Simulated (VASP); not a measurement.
# SiGeO4 (an interface model) in VASP: single point with PBE

Aim: the single point of SiGeO4 (an interface model) with PBE.

Everything below comes from runs of VASP 6.6.1. Logs are shortened: lines on timing, memory, paths and dates and some standing lists are left out, and cuts for length are marked.

## 1. The cell of the first run

The cell holds layers of an interface, 24 atoms: a = 4.356 Å, b = 4.356 Å, c = 11.202 Å, α = 90.00°, β = 90.00°, γ = 90.00°.

## 2. Single point, PBE

Contents of INCAR:

```
SYSTEM = SiGeO4
PREC     = Accurate       ! precision mode
ENCUT    = 520            ! plane-wave cutoff, eV
EDIFF    = 1E-6           ! SCF threshold, eV
ISMEAR   = 0              ! smearing method
SIGMA    = 0.03           ! smearing width, eV
LREAL    = .FALSE.        ! projectors in reciprocal space
LASPH    = .TRUE.         ! aspherical terms in the spheres
NELM     = 120            ! most SCF steps
ALGO     = Normal         ! electronic algorithm
ISIF     = 2              ! what is computed and relaxed
LWAVE    = .FALSE.        ! write WAVECAR
LCHARG   = .FALSE.        ! write CHGCAR
GGA      = PE             ! functional
NBANDS   = 102            ! bands
GGA_COMPAT= .FALSE.
```

Contents of KPOINTS:

```
Automatic mesh
0
G
  6 6 4
  0 0 0
```

Contents of POSCAR:

```
SiGeO4
1.0
    4.3563597994      0.0000000000      0.0000000000
    0.0000000000      4.3563597994      0.0000000000
    0.0000000000      0.0000000000     11.2019725292
Ge O Si
4 16 4
Direct
    0.0000000000      0.0000000000      0.0020031071
    0.5000000000      0.5000000000      0.1314892681
    0.0000000000      0.0000000000      0.2654192464
    0.5000000000      0.5000000000      0.3949054074
    0.6888068563      0.6888068563     -0.0021378634
    0.3111931437      0.3111931437     -0.0021378634
    0.8059514981      0.1940485019      0.1331233726
    0.1940485019      0.8059514981      0.1331233726
    0.6940485019      0.6940485019      0.2637851418
    0.3059514981      0.3059514981      0.2637851418
    0.8111931437      0.1888068563      0.3990463779
    0.1888068563      0.8111931437      0.3990463779
    0.6960462517      0.6960462517      0.5236395893
    0.3039537483      0.3039537483      0.5236395893
    0.8098821508      0.1901178492      0.6387005376
    0.1901178492      0.8098821508      0.6387005376
    0.6901178492      0.6901178492      0.7582079768
    0.3098821508      0.3098821508      0.7582079768
    0.8039537483      0.1960462517      0.8732689252
    0.1960462517      0.8039537483      0.8732689252
    0.0000000000      0.0000000000      0.5199418954
    0.5000000000      0.5000000000      0.6399770652
    0.0000000000      0.0000000000      0.7569314492
    0.5000000000      0.5000000000      0.8769666190
```

Potentials or basis: VASP PAW PBE potentials, release 64 (Ge_d, O, Si).

On the command line:

```sh
> cat potpaw_PBE.64/Ge_d/POTCAR potpaw_PBE.64/O/POTCAR potpaw_PBE.64/Si/POTCAR > POTCAR
> mpirun -np 1 vasp_std > vasp.out
```

OUTCAR:

```text
SYSTEM = SiGeO4
   PREC = Accurate
   ENCUT = 520
   EDIFF = 1E-6
   ISMEAR = 0
   LREAL = .FALSE.
   LASPH = .TRUE.
   NELM = 120
   ISIF = 2
   GGA = PE

 ion  position               nearest neighbor table
   1  0.000  0.000  0.002-  19 1.88  20 1.88   7 1.89   8 1.89   5 1.92   6 1.92  23 2.75
   2  0.500  0.500  0.131-   7 1.89   8 1.89   5 1.90   6 1.90   9 1.90  10 1.90  24 2.85
   3  0.000  0.000  0.265-   9 1.89  10 1.89  11 1.90  12 1.90   7 1.90   8 1.90  21 2.85
   4  0.500  0.500  0.395-  13 1.88  14 1.88   9 1.89  10 1.89  11 1.92  12 1.92  22 2.75
   5  0.689  0.689  0.998-  24 1.79   2 1.90   1 1.92
   6  0.311  0.311  0.998-  24 1.79   2 1.90   1 1.92
   7  0.806  0.194  0.133-   2 1.89   1 1.89   3 1.90
   8  0.194  0.806  0.133-   2 1.89   1 1.89   3 1.90
   9  0.694  0.694  0.264-   3 1.89   4 1.89   2 1.90
  10  0.306  0.306  0.264-   3 1.89   4 1.89   2 1.90
[... 8 lines left out ...]
  19  0.804  0.196  0.873-  23 1.78  24 1.87   1 1.88
  20  0.196  0.804  0.873-  23 1.78  24 1.87   1 1.88
  21  0.000  0.000  0.520-  15 1.77  16 1.77  11 1.79  12 1.79  13 1.87  14 1.87  23 2.65   3 2.85

  22  0.500  0.500  0.640-  17 1.77  18 1.77  13 1.78  14 1.78  15 1.91  16 1.91  24 2.65   4 2.75

  23  0.000  0.000  0.757-  15 1.77  16 1.77  19 1.78  20 1.78  17 1.91  18 1.91  21 2.65   1 2.75

  24  0.500  0.500  0.877-  17 1.77  18 1.77   5 1.79   6 1.79  19 1.87  20 1.87  22 2.65   2 2.85

  LATTYP: Found a simple tetragonal cell.
 ALAT       =     4.3563597994
 C/A-ratio  =     2.5714066434

  Lattice vectors:

 A1 = (   4.3563597994,   0.0000000000,   0.0000000000)
 A2 = (   0.0000000000,   4.3563597994,   0.0000000000)
 A3 = (   0.0000000000,   0.0000000000,  11.2019725292)

Analysis of symmetry for initial positions (statically):
=====================================================================
 Subroutine PRICEL returns:
 Original cell was already a primitive cell.

 Routine SETGRP: Setting up the symmetry group for a
 simple tetragonal supercell.

 Subroutine GETGRP returns: Found  8 space group operations
 (whereof  4 operations were pure point group operations)
 out of a pool of 16 trial point group operations.

The static configuration has the point symmetry C_2v.
 The point group associated with its full space group is D_2d.

Analysis of symmetry for dynamics (positions and initial velocities):
=====================================================================
 Subroutine PRICEL returns:
 Original cell was already a primitive cell.

 Routine SETGRP: Setting up the symmetry group for a
 simple tetragonal supercell.

 Subroutine GETGRP returns: Found  8 space group operations
 (whereof  4 operations were pure point group operations)
 out of a pool of 16 trial point group operations.

The dynamic configuration has the point symmetry C_2v.
 The point group associated with its full space group is D_2d.

 Subroutine INISYM returns: Found  8 space group operations
 (whereof  4 operations are pure point group operations),
 and found     1 'primitive' translations

----------------------------------------------------------------------------------------

                                     Primitive cell

  volume of cell :     212.5896

  direct lattice vectors                    reciprocal lattice vectors
     4.356359799  0.000000000  0.000000000     0.229549451  0.000000000  0.000000000
     0.000000000  4.356359799  0.000000000     0.000000000  0.229549451  0.000000000
     0.000000000  0.000000000 11.201972529     0.000000000  0.000000000  0.089269992

  length of vectors
     4.356359799  4.356359799 11.201972529     0.229549451  0.229549451  0.089269992

  position of ions in fractional coordinates (direct lattice)
     0.000000000  0.000000000  0.002003107
     0.500000000  0.500000000  0.131489268
     0.000000000  0.000000000  0.265419246
     0.500000000  0.500000000  0.394905407
     0.688806856  0.688806856  0.997862137
     0.311193144  0.311193144  0.997862137
[... 16 lines left out ...]
     0.000000000  0.000000000  0.756931449
     0.500000000  0.500000000  0.876966619

  ion indices of the primitive-cell ions
   primitive index   ion index
                 1           1
                 2           2
                 3           3
                 4           4
                 5           5
                 6           6
[... 16 lines left out ...]
                23          23
                24          24

----------------------------------------------------------------------------------------

 KPOINTS: Automatic mesh

Automatic generation of k-mesh.
 Grid dimensions read from file:
 generate k-points for:    6    6    4

 Generating k-lattice:

  Cartesian coordinates                     Fractional coordinates (reciprocal lattice)
     0.038258242  0.000000000  0.000000000     0.166666667  0.000000000  0.000000000
     0.000000000  0.038258242  0.000000000     0.000000000  0.166666667  0.000000000
     0.000000000  0.000000000  0.022317498     0.000000000  0.000000000  0.250000000

  Length of vectors
     0.038258242  0.038258242  0.022317498

  Shift w.r.t. Gamma in fractional coordinates (k-lattice)
     0.000000000  0.000000000  0.000000000

 Subroutine IBZKPT returns following result:
 ===========================================

 Found     30 irreducible k-points:

 Following reciprocal coordinates:
            Coordinates               Weight
  0.000000  0.000000  0.000000      1.000000
  0.166667  0.000000  0.000000      4.000000
  0.333333  0.000000  0.000000      4.000000
  0.500000  0.000000  0.000000      2.000000
  0.166667  0.166667  0.000000      4.000000
  0.333333  0.166667  0.000000      8.000000
[... 16 lines left out ...]
  0.333333  0.000000  0.500000      4.000000
  0.500000  0.000000  0.500000      2.000000
 [... further k-points ...]
   k-points           NKPTS =     30   k-points in BZ     NKDIM =     30   number of bands    NBANDS=    102
   number of dos      NEDOS =    301   number of ions     NIONS =     24
   total plane-waves  NPLWV =  86016
   dimension x,y,z NGX =    32 NGY =   32 NGZ =   84
   dimension x,y,z NGXF=    64 NGYF=   64 NGZF=  168
   ions per type =               4  16   4
   NGX,Y,Z   is equivalent  to a cutoff of  12.21, 12.21, 12.47 a.u.
   NGXF,Y,Z  is equivalent  to a cutoff of  24.42, 24.42, 24.93 a.u.
 SYSTEM =  SiGeO4
   PREC   = accura    normal or accurate (medium, high low for compatibility)
   ISTART =      0    job   : 0-new  1-cont  2-samecut
   ICHARG =      2    charge: 1-file 2-atom 10-const
   ISPIN  =      1    spin polarized calculation?
   LNONCOLLINEAR =      F non collinear calculations
   LSORBIT =      F    spin-orbit coupling
   LASPH  =      T    aspherical Exc in radial PAW
   ENCUT  =  520.0 eV  38.22 Ry    6.18 a.u.   8.10  8.10 20.83*2*pi/ulx,y,z
   NELM   =    120;   NELMIN=  2; NELMDL= -5     # of ELM steps
   EDIFF  = 0.1E-05   stopping-criterion for ELM
   LREAL  =      F    real-space projection
   EDIFFG = 0.1E-04   stopping-criterion for IOM
   NSW    =      0    number of steps for IOM
   IBRION =     -1    ionic relax: 0-MD 1-quasi-New 2-CG
   NFREE  =      0    steps in history (QN), initial steepest desc. (CG)
   ISIF   =      2    stress and relaxation
   ISYM   =      2    0-nonsym 1-usesym 2-fastsym
   POTIM  = 0.5000    time-step for ionic-motion
   TEBEG  =    0.0;   TEEND  =   0.0 temperature during run
   PSTRESS=    0.0 pullay stress
   NELECT =     168.0000    total number of electrons
   NUPDOWN=      -1.0000    fix difference up-down
   EMIN   =  10.00;   EMAX   =-10.00  energy-range for DOS
   EFERMI =   0.00;   METHOD = LEGACY
   ISMEAR =     0;   SIGMA  =   0.03  broadening in eV -4-tet -1-fermi 0-gaus
   EFERMI_NEDOS =   21; number of points for ismear=-14 and -15
   IALGO  =     38    algorithm
   IMIX   =      4    mixing-type and parameters
     AMIX     =   0.40;   BMIX     =  1.00
     AMIX_MAG =   1.60;   BMIX_MAG =  1.00
  volume/ion in A,a.u.               =       8.86        59.78
  Fermi-wavevector in a.u.,A,eV,Ry     =   1.513552  2.860198 31.168754  2.290839
  Thomas-Fermi vector in A             =   2.623328
   LORBIT       =      0    0 simple, 1 ext, 2 COOP (PROOUT), +10 PAW based schemes
   GGA     = PE    functional components
   LHFCALC =     F    Hartree Fock is set to
   AEXX    =    0.0000 exact exchange contribution
   IVDW    =     0    specifies the selected vdW correction
   LEPSILON=     F    determine dielectric tensor
   LRPA    =     F    only Hartree local field effects (RPA)
 non-spin polarized calculation
 Gauss-broadening in eV      SIGMA  =   0.03
  energy-cutoff  :      520.00
  volume of cell :      212.59
 maximum number of plane-waves:      5784
   NGX = 17   NGY = 17   NGZ = 41

 number of electron     167.9999994 magnetization

 Free energy of the ion-electron system (eV)
  ---------------------------------------------------
  ext. energy  EPLUGINS =         0.00000000
  ---------------------------------------------------
  free energy    TOTEN  =      -169.09247680 eV

  energy without entropy =     -169.09247680  energy(sigma->0) =     -169.09247680

 E-fermi :   6.7757     XC(G=0): -12.0200

 val. band max:        6.5600476184   @ k =   0.0000   0.0000   0.0000
 cond. band min:       8.8548197891   @ k =   0.0000   0.0000   0.0000
 fundamental gap:      2.2947721707
 Fermi energy:         6.7756746233

 k-point     1 :       0.0000    0.0000    0.0000
  band No.  band energies     occupation
      1     -18.2465      2.00000
      2     -18.1339      2.00000
      3     -18.1339      2.00000
      4     -18.0733      2.00000
      5     -17.9952      2.00000
      6     -17.9855      2.00000
[... 88 lines left out ...]
     95      15.6258      0.00000
     96      15.8473      0.00000

 k-point     2 :       0.1667    0.0000    0.0000
  band No.  band energies     occupation
      1     -18.2403      2.00000
      2     -18.1656      2.00000
      3     -18.1396      2.00000
      4     -18.0374      2.00000
      5     -18.0195      2.00000
      6     -17.9863      2.00000
[... 2167 lines left out ...]
     95      15.4845      0.00000
     96      15.5638      0.00000

 k-point    24 :       0.5000    0.0000    0.5000
  band No.  band energies     occupation
      1     -18.2209      2.00000
      2     -18.2209      2.00000
      3     -18.1070      2.00000
      4     -18.1070      2.00000
      5     -17.9797      2.00000
      6     -17.9797      2.00000
[... 88 lines left out ...]
     95      15.3871      0.00000
     96      15.3871      0.00000

 [... further k-points ...]

 [bands above 96 left out]

------------------------ aborting loop because EDIFF is reached ----------------------------------------

  FORCE on cell =-STRESS in cart. coord.  units (eV):
  Direction    XX          YY          ZZ          XY          YZ          ZX
  --------------------------------------------------------------------------------------
  -------------------------------------------------------------------------------------
  Total        0.8988826      0.8988826      2.1338717      0.0000000      0.0000000      0.0000000
  in kB        6.7744114      6.7744114     16.0818832      0.0000000      0.0000000      0.0000000
  external PRESSURE =       9.8769020 kB  Pullay stress =       0.0000000 kB

 VOLUME and BASIS-vectors are now :
 -----------------------------------------------------------------------------
  energy-cutoff  :      520.00
  volume of cell :      212.59
      direct lattice vectors                 reciprocal lattice vectors
     4.356359799  0.000000000  0.000000000     0.229549451  0.000000000  0.000000000
     0.000000000  4.356359799  0.000000000     0.000000000  0.229549451  0.000000000
     0.000000000  0.000000000 11.201972529     0.000000000  0.000000000  0.089269992

 POSITION                                       TOTAL-FORCE (eV/Angst)
 -----------------------------------------------------------------------------------
      0.00000      0.00000      0.02244        -0.000000      0.000000      0.006365
      2.17818      2.17818      1.47294        -0.000000      0.000000     -0.002297
      0.00000      0.00000      2.97322        -0.000000      0.000000      0.002297
      2.17818      2.17818      4.42372        -0.000000      0.000000     -0.006365
      3.00069      3.00069     11.17802         0.010606      0.010606      0.012916
      1.35567      1.35567     11.17802        -0.010606     -0.010606      0.012916
[... 16 lines left out ...]
      0.00000      0.00000      8.47913        -0.000000      0.000000      0.015623
      2.17818      2.17818      9.82376        -0.000000      0.000000      0.003707
 -----------------------------------------------------------------------------------
    total drift:                               -0.000001     -0.000001     -0.000017

  FREE ENERGIE OF THE ION-ELECTRON SYSTEM (eV)
  ---------------------------------------------------
  free  energy   TOTEN  =      -169.0924767966 eV

  energy  without entropy=     -169.0924767966  energy(sigma->0) =     -169.09247680
```

Wall time 25 min (1 thread of Intel Xeon 8259CL, shared host); peak memory 0.59 GiB.

What came out:

```
Free energy            : -169.0925 eV
Pressure               : 1.0 GPa
Largest force          : 0.035 eV/Å
Band gap on the k mesh : 2.29 eV
```

Forces in eV/Å, atoms in the order of the input:
```
Ge   0.000  0.000  0.006
Ge   0.000  0.000 -0.002
Ge   0.000  0.000  0.002
Ge   0.000  0.000 -0.006
O    0.011  0.011  0.013
O   -0.011 -0.011  0.013
O   -0.007  0.007 -0.002
O    0.007 -0.007 -0.002
O    0.007  0.007  0.002
O   -0.007 -0.007  0.002
O   -0.011  0.011 -0.013
O    0.011 -0.011 -0.013
O    0.014  0.014 -0.013
O   -0.014 -0.014 -0.013
O   -0.025  0.025 -0.002
O    0.025 -0.025 -0.002
O    0.025  0.025  0.002
O   -0.025 -0.025  0.002
O   -0.014  0.014  0.013
O    0.014 -0.014  0.013
Si   0.000  0.000 -0.004
Si   0.000  0.000 -0.016
Si   0.000  0.000  0.016
Si   0.000  0.000  0.004
```

Stress tensor (GPa, compression positive):
```
0.68 0.00 0.00
0.00 0.68 0.00
0.00 0.00 1.61
```
